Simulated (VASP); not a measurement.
# SnO (P4/nmm) in VASP: settings compared

Aim: see how the results for SnO move with the level of theory and the settings. Levels: b88 exchange, pbe correlation, PBEsol+D4, PBE. Tasks: single point.

Program: VASP 6.6.1. These are calculated values, not measurements. Logs are shortened: lines on timing, memory, paths and dates and some standing lists are left out, and cuts for length are marked.

**1. The cell of the first run**

The structure is tetragonal, space group P4/nmm (No. 129). The conventional cell has a = 3.814 Å, b = 3.814 Å, c = 4.887 Å, α = 90.00°, β = 90.00°, γ = 90.00°. Within 2.9 Å of Sn (site symmetry 4mm) lie 4 O at 2.23 Å. O (site symmetry -4m2) has 4 Sn at 2.23 Å and 4 O at 2.70 Å within 2.9 Å.

**2. Single point, b88 exchange, pbe correlation**

Contents of INCAR:

```
SYSTEM = SnO
PREC = Accurate
ENCUT = 1340
EDIFF = 1E-6
ISMEAR = -1
SIGMA = 0.05
LREAL = .FALSE.
LASPH = .TRUE.
NELM = 120
ALGO = Normal
ISIF = 2
LWAVE = .FALSE.
LCHARG = .TRUE.
GGA = LIBXC
LIBXC1 = GGA_X_B88
LIBXC2 = GGA_C_PBE
LELF = .TRUE.
LVHAR = .TRUE.
NBANDS = 28
GGA_COMPAT = .FALSE.
```

Contents of KPOINTS:

```
regular mesh
0
G
  7 7 6
  0 0 0
```

Contents of POSCAR:

```
SnO
1.0
    3.8136952200      0.0000000000      0.0000000000
    0.0000000000      3.8136952200      0.0000000000
    0.0000000000      0.0000000000      4.8869133000
Sn O
2 2
Direct
    0.5000000000      0.0000000000      0.7646261400
    0.0000000000      0.5000000000      0.2353738600
    0.0000000000      0.0000000000      0.0000000000
    0.5000000000      0.5000000000      0.0000000000
```

Potentials or basis: VASP PAW PBE potentials, release 64 (Sn_d, O_h).

Command:

```
> cat potpaw_PBE.64/Sn_d/POTCAR potpaw_PBE.64/O_h/POTCAR > POTCAR
> mpirun -np 1 vasp_std > vasp.out
```

OUTCAR:

```text
SYSTEM = SnO
   PREC = Accurate
   ENCUT = 1340
   EDIFF = 1E-6
   ISMEAR = -1
   LREAL = .FALSE.
   LASPH = .TRUE.
   NELM = 120
   ISIF = 2
   GGA = LIBXC

 ion  position               nearest neighbor table
   1  0.500  0.000  0.765-   3 2.23   4 2.23   4 2.23   3 2.23   2 3.54   2 3.54   2 3.54   2 3.54
                             2 3.74   2 3.74   2 3.74   2 3.74
   2  0.000  0.500  0.235-   3 2.23   4 2.23   3 2.23   4 2.23   1 3.54   1 3.54   1 3.54   1 3.54
                             1 3.74   1 3.74   1 3.74   1 3.74
   3  0.000  0.000  0.000-   1 2.23   2 2.23   2 2.23   1 2.23
   4  0.500  0.500  0.000-   1 2.23   2 2.23   1 2.23   2 2.23

  LATTYP: Found a simple tetragonal cell.
 ALAT       =     3.8136952200
 C/A-ratio  =     1.2814116016

  Lattice vectors:

 A1 = (   3.8136952200,   0.0000000000,   0.0000000000)
 A2 = (   0.0000000000,   3.8136952200,   0.0000000000)
 A3 = (   0.0000000000,   0.0000000000,   4.8869133000)

Analysis of symmetry for initial positions (statically):
=====================================================================
 Subroutine PRICEL returns:
 Original cell was already a primitive cell.

 Routine SETGRP: Setting up the symmetry group for a
 simple tetragonal supercell.

 Subroutine GETGRP returns: Found 16 space group operations
 (whereof  8 operations were pure point group operations)
 out of a pool of 16 trial point group operations.

The static configuration has the point symmetry D_2d.
 The point group associated with its full space group is D_4h.

Analysis of symmetry for dynamics (positions and initial velocities):
=====================================================================
 Subroutine PRICEL returns:
 Original cell was already a primitive cell.

 Routine SETGRP: Setting up the symmetry group for a
 simple tetragonal supercell.

 Subroutine GETGRP returns: Found 16 space group operations
 (whereof  8 operations were pure point group operations)
 out of a pool of 16 trial point group operations.

The dynamic configuration has the point symmetry D_2d.
 The point group associated with its full space group is D_4h.

 Subroutine INISYM returns: Found 16 space group operations
 (whereof  8 operations are pure point group operations),
 and found     1 'primitive' translations

----------------------------------------------------------------------------------------

                                     Primitive cell

  volume of cell :      71.0766

  direct lattice vectors                    reciprocal lattice vectors
     3.813695220  0.000000000  0.000000000     0.262212878  0.000000000  0.000000000
     0.000000000  3.813695220  0.000000000     0.000000000  0.262212878  0.000000000
     0.000000000  0.000000000  4.886913300     0.000000000  0.000000000  0.204628144

  length of vectors
     3.813695220  3.813695220  4.886913300     0.262212878  0.262212878  0.204628144

  position of ions in fractional coordinates (direct lattice)
     0.500000000  0.000000000  0.764626140
     0.000000000  0.500000000  0.235373860
     0.000000000  0.000000000  0.000000000
     0.500000000  0.500000000  0.000000000

  ion indices of the primitive-cell ions
   primitive index   ion index
                 1           1
                 2           2
                 3           3
                 4           4

----------------------------------------------------------------------------------------

 KPOINTS: regular mesh

Automatic generation of k-mesh.
 Grid dimensions read from file:
 generate k-points for:    7    7    6

 Generating k-lattice:

  Cartesian coordinates                     Fractional coordinates (reciprocal lattice)
     0.037458983  0.000000000  0.000000000     0.142857143  0.000000000  0.000000000
     0.000000000  0.037458983  0.000000000     0.000000000  0.142857143  0.000000000
     0.000000000  0.000000000  0.034104691     0.000000000  0.000000000  0.166666667

  Length of vectors
     0.037458983  0.037458983  0.034104691

  Shift w.r.t. Gamma in fractional coordinates (k-lattice)
     0.000000000  0.000000000  0.000000000

 Subroutine IBZKPT returns following result:
 ===========================================

 Found     40 irreducible k-points:

 Following reciprocal coordinates:
            Coordinates               Weight
  0.000000  0.000000  0.000000      1.000000
  0.142857  0.000000  0.000000      4.000000
  0.285714  0.000000  0.000000      4.000000
  0.428571  0.000000  0.000000      4.000000
  0.142857  0.142857  0.000000      4.000000
  0.285714  0.142857  0.000000      8.000000
[... 16 lines left out ...]
  0.285714  0.000000  0.333333      8.000000
  0.428571  0.000000  0.333333      8.000000
 [... further k-points ...]
   k-points           NKPTS =     40   k-points in BZ     NKDIM =     40   number of bands    NBANDS=     28
   number of dos      NEDOS =    301   number of ions     NIONS =      4
   total plane-waves  NPLWV = 138240
   dimension x,y,z NGX =    48 NGY =   48 NGZ =   60
   dimension x,y,z NGXF=    96 NGYF=   96 NGZF=  120
   ions per type =               2   2
   NGX,Y,Z   is equivalent  to a cutoff of  20.92, 20.92, 20.41 a.u.
   NGXF,Y,Z  is equivalent  to a cutoff of  41.85, 41.85, 40.82 a.u.
 SYSTEM =  SnO
   PREC   = accura    normal or accurate (medium, high low for compatibility)
   ISTART =      0    job   : 0-new  1-cont  2-samecut
   ICHARG =      2    charge: 1-file 2-atom 10-const
   ISPIN  =      1    spin polarized calculation?
   LNONCOLLINEAR =      F non collinear calculations
   LSORBIT =      F    spin-orbit coupling
   LASPH  =      T    aspherical Exc in radial PAW
   ENCUT  = 1340.0 eV  98.49 Ry    9.92 a.u.  11.38 11.38 14.59*2*pi/ulx,y,z
   NELM   =    120;   NELMIN=  2; NELMDL= -5     # of ELM steps
   EDIFF  = 0.1E-05   stopping-criterion for ELM
   LREAL  =      F    real-space projection
   EDIFFG = 0.1E-04   stopping-criterion for IOM
   NSW    =      0    number of steps for IOM
   IBRION =     -1    ionic relax: 0-MD 1-quasi-New 2-CG
   NFREE  =      0    steps in history (QN), initial steepest desc. (CG)
   ISIF   =      2    stress and relaxation
   ISYM   =      2    0-nonsym 1-usesym 2-fastsym
   POTIM  = 0.5000    time-step for ionic-motion
   TEBEG  =    0.0;   TEEND  =   0.0 temperature during run
   PSTRESS=    0.0 pullay stress
   NELECT =      40.0000    total number of electrons
   NUPDOWN=      -1.0000    fix difference up-down
   EMIN   =  10.00;   EMAX   =-10.00  energy-range for DOS
   EFERMI =   0.00;   METHOD = LEGACY
   ISMEAR =    -1;   SIGMA  =   0.05  broadening in eV -4-tet -1-fermi 0-gaus
   EFERMI_NEDOS =   21; number of points for ismear=-14 and -15
   IALGO  =     38    algorithm
   IMIX   =      4    mixing-type and parameters
     AMIX     =   0.40;   BMIX     =  1.00
     AMIX_MAG =   1.60;   BMIX_MAG =  1.00
  volume/ion in A,a.u.               =      17.77       119.91
  Fermi-wavevector in a.u.,A,eV,Ry     =   1.351614  2.554180 24.855939  1.826860
  Thomas-Fermi vector in A             =   2.479021
   LORBIT       =      0    0 simple, 1 ext, 2 COOP (PROOUT), +10 PAW based schemes
   GGA     = LIBXC    functional components
   LHFCALC =     F    Hartree Fock is set to
   AEXX    =    0.0000 exact exchange contribution
   IVDW    =     0    specifies the selected vdW correction
   LEPSILON=     F    determine dielectric tensor
   LRPA    =     F    only Hartree local field effects (RPA)
 non-spin polarized calculation
  energy-cutoff  :     1340.00
  volume of cell :       71.08
 maximum number of plane-waves:      7954
 NGX is ok and might be reduce to    48

 number of electron      40.0000002 magnetization

 Free energy of the ion-electron system (eV)
  ---------------------------------------------------
  ext. energy  EPLUGINS =         0.00000000
  ---------------------------------------------------
  free energy    TOTEN  =       -22.16917792 eV

  energy without entropy =      -22.16893414  energy(sigma->0) =      -22.16905603

 E-fermi :   7.3534     XC(G=0): -10.2140

 val. band max:        7.1552934748   @ k =   0.0000   0.0000   0.0000
 cond. band min:       7.5580991702   @ k =   0.4286   0.4286   0.0000
 fundamental gap:      0.4028056954
 Fermi energy:         7.3533810976

 k-point     1 :       0.0000    0.0000    0.0000
  band No.  band energies     occupation
      1     -14.8423      2.00000
      2     -14.4091      2.00000
      3     -14.4089      2.00000
      4     -14.4089      2.00000
      5     -14.3664      2.00000
      6     -14.3567      2.00000
[... 20 lines left out ...]
     27      13.9635      0.00000
     28      14.4072      0.00000

 k-point     2 :       0.1429    0.0000    0.0000
  band No.  band energies     occupation
      1     -14.8313      2.00000
      2     -14.4146      2.00000
      3     -14.4050      2.00000
      4     -14.4045      2.00000
      5     -14.3698      2.00000
      6     -14.3683      2.00000
[... 20 lines left out ...]
     27      14.2086      0.00000
     28      15.8605      0.00000

 k-point     3 :       0.2857    0.0000    0.0000
  band No.  band energies     occupation
      1     -14.8005      2.00000
      2     -14.5374      2.00000
      3     -14.3936      2.00000
      4     -14.3934      2.00000
      5     -14.3727      2.00000
      6     -14.3726      2.00000
[... 20 lines left out ...]
     27      14.5795      0.00000
     28      18.0621      0.00000

 k-point     4 :       0.4286    0.0000    0.0000
  band No.  band energies     occupation
      1     -14.7481      2.00000
      2     -14.6624      2.00000
      3     -14.3828      2.00000
      4     -14.3784      2.00000
      5     -14.3770      2.00000
      6     -14.3687      2.00000
[... 578 lines left out ...]
     27      14.9216      0.00000
     28      16.0497      0.00000

 k-point    23 :       0.2857    0.0000    0.3333
  band No.  band energies     occupation
      1     -14.7985      2.00000
      2     -14.5574      2.00000
      3     -14.4022      2.00000
      4     -14.3790      2.00000
      5     -14.3783      2.00000
      6     -14.3766      2.00000
[... 20 lines left out ...]
     27      15.4100      0.00000
     28      17.5286      0.00000

 k-point    24 :       0.4286    0.0000    0.3333
  band No.  band energies     occupation
      1     -14.7546      2.00000
      2     -14.6768      2.00000
      3     -14.4041      2.00000
      4     -14.3959      2.00000
      5     -14.3707      2.00000
      6     -14.3673      2.00000
[... 20 lines left out ...]
     27      15.9836      0.00000
     28      16.8401      0.00000

 [... further k-points ...]

------------------------ aborting loop because EDIFF is reached ----------------------------------------

  FORCE on cell =-STRESS in cart. coord.  units (eV):
  Direction    XX          YY          ZZ          XY          YZ          ZX
  --------------------------------------------------------------------------------------
  -------------------------------------------------------------------------------------
  Total        1.6640359      1.6640359      1.2825189      0.0000000      0.0000000      0.0000000
  in kB       37.5099657     37.5099657     28.9099776      0.0000000      0.0000000      0.0000000
  external PRESSURE =      34.6433030 kB  Pullay stress =       0.0000000 kB

 VOLUME and BASIS-vectors are now :
 -----------------------------------------------------------------------------
  energy-cutoff  :     1340.00
  volume of cell :       71.08
      direct lattice vectors                 reciprocal lattice vectors
     3.813695220  0.000000000  0.000000000     0.262212878  0.000000000  0.000000000
     0.000000000  3.813695220  0.000000000     0.000000000  0.262212878  0.000000000
     0.000000000  0.000000000  4.886913300     0.000000000  0.000000000  0.204628144

 POSITION                                       TOTAL-FORCE (eV/Angst)
 -----------------------------------------------------------------------------------
      1.90685      0.00000      3.73666        -0.000000     -0.000000     -0.411824
      0.00000      1.90685      1.15025         0.000000     -0.000000      0.411824
      0.00000      0.00000      0.00000         0.000000     -0.000000      0.000000
      1.90685      1.90685      0.00000         0.000000      0.000000      0.000000
 -----------------------------------------------------------------------------------
    total drift:                                0.000000      0.000000     -0.000000

  FREE ENERGIE OF THE ION-ELECTRON SYSTEM (eV)
  ---------------------------------------------------
  free  energy   TOTEN  =       -22.1691779190 eV

  energy  without entropy=      -22.1689341364  energy(sigma->0) =      -22.16905603
```

Run time: 6.7 min. Hardware: 1 thread of AMD EPYC 7R43 (Zen 3), shared host; peak memory 0.49 GiB.

What came out:

* Free energy: -22.1692 eV
* Pressure: 3.5 GPa
* Largest force: 0.412 eV/Å
* Band gap on the k mesh: 0.40 eV (least direct gap 2.06 eV)

Forces in eV/Å, atoms in the order of the input:
```
Sn   0.000  0.000 -0.412
Sn   0.000  0.000  0.412
O    0.000  0.000  0.000
O    0.000  0.000  0.000
```

Stress tensor (GPa, compression positive):
```
3.75 0.00 0.00
0.00 3.75 0.00
0.00 0.00 2.89
```

Caveat: the cell stands under pressure; semilocal functionals underestimate gaps, and a narrow one can read as zero; the PAW data sets were made with another functional, which shifts forces and pressure a little; spin-orbit coupling is left out, which moves the levels of the heavy elements. A k mesh can miss the band edges.

**3. Single point, PBEsol+D4**

This run uses another cell than the first one, of 16.49 Å³/atom.

Contents of INCAR:

```
SYSTEM = SnO
PREC = Accurate
ENCUT = 1340
EDIFF = 1E-6
ISMEAR = -1
SIGMA = 0.05
LREAL = .False.
LASPH = .True.
NELM = 120
ALGO = Normal
ISIF = 2
LWAVE = .False.
LCHARG = .False.
GGA = PS
IVDW = 13
NBANDS = 28
GGA_COMPAT = .False.
```

Contents of KPOINTS:

```
Automatic mesh
0
Gamma
  7 7 6
  0 0 0
```

Contents of POSCAR:

```
SnO
1.0
    3.7815737732      0.0000000000      0.0000000000
    0.0000000000      3.7815737732      0.0000000000
    0.0000000000      0.0000000000      4.6130159393
Sn O
2 2
Direct
    0.5000000000      0.0000000000      0.7496724122
    0.0000000000      0.5000000000      0.2503275878
    0.0000000000      0.0000000000      0.0000000000
    0.5000000000      0.5000000000      0.0000000000
```

Potentials or basis: VASP PAW PBE potentials, release 64 (Sn_d, O_h).

Command:

```
> cat potpaw_PBE.64/Sn_d/POTCAR potpaw_PBE.64/O_h/POTCAR > POTCAR
> mpirun -np 1 vasp_std > vasp.out
```

OUTCAR:

```text
SYSTEM = SnO
   PREC = Accurate
   ENCUT = 1340
   EDIFF = 1E-6
   ISMEAR = -1
   LREAL = .False.
   LASPH = .True.
   NELM = 120
   ISIF = 2
   GGA = PS
   IVDW = 13

 ion  position               nearest neighbor table
   1  0.500  0.000  0.750-   3 2.22   4 2.22   4 2.22   3 2.22   2 3.53   2 3.53   2 3.53   2 3.53
                             2 3.53   2 3.53   2 3.53   2 3.53
   2  0.000  0.500  0.250-   3 2.22   4 2.22   3 2.22   4 2.22   1 3.53   1 3.53   1 3.53   1 3.53
                             1 3.53   1 3.53   1 3.53   1 3.53
   3  0.000  0.000  0.000-   1 2.22   2 2.22   2 2.22   1 2.22
   4  0.500  0.500  0.000-   1 2.22   2 2.22   1 2.22   2 2.22

[... 952 lines left out ...]
  -------------------------------------------------------------------------------------
  Total       0.08298     0.08298     0.10067     0.00000    -0.00000     0.00000
  in kB       2.01525     2.01525     2.44500     0.00000    -0.00000     0.00000
  external pressure =        2.16 kB  Pullay stress =        0.00 kB

 VOLUME and BASIS-vectors are now :
 -----------------------------------------------------------------------------
  energy-cutoff  :     1340.00
  volume of cell :       65.97
      direct lattice vectors                 reciprocal lattice vectors
     3.781573773  0.000000000  0.000000000     0.264440167  0.000000000  0.000000000
     0.000000000  3.781573773  0.000000000     0.000000000  0.264440167  0.000000000
     0.000000000  0.000000000  4.613015939     0.000000000  0.000000000  0.216777920

 POSITION                                       TOTAL-FORCE (eV/Angst)
 -----------------------------------------------------------------------------------
      1.89079      0.00000      3.45825         0.000000      0.000000     -0.080593
      0.00000      1.89079      1.15477        -0.000000      0.000000      0.080593
      0.00000      0.00000      0.00000        -0.000000      0.000000      0.000000
      1.89079      1.89079      0.00000         0.000000     -0.000000      0.000000
 -----------------------------------------------------------------------------------
    total drift:                                0.000000      0.000000      0.000000

  FREE ENERGIE OF THE ION-ELECTRON SYSTEM (eV)
  ---------------------------------------------------
  free  energy   TOTEN  =       -24.8787037081 eV

  energy  without entropy=      -24.8756719808  energy(sigma->0) =      -24.87718784
```

Wall time 4.4 min (1 thread of Intel Xeon Platinum 8259CL at 2.50GHz (Skylake/Cascade Lake), shared host); peak memory 0.5 GiB.

Results:

```
Free energy                : -24.8787 eV
Pressure                   : 0.2 GPa
Largest force              : 0.081 eV/Å
Band gap on the k mesh     : zero (bands 20 and 21 overlap by 0.10 eV)
Dispersion energy per atom : -0.166 eV
```

Forces in eV/Å, atoms in the order of the input:
```
Sn   0.000  0.000 -0.081
Sn   0.000  0.000  0.081
O    0.000  0.000  0.000
O    0.000  0.000  0.000
```

Caveat: semilocal functionals underestimate gaps, and a narrow one can read as zero; the PAW data sets were made with another functional, which shifts forces and pressure a little; spin-orbit coupling is left out, which moves the levels of the heavy elements.

(Part 1 of 2 ends here.)

The gap in the log of VASP goes by the Fermi energy; the results here count the filled bands.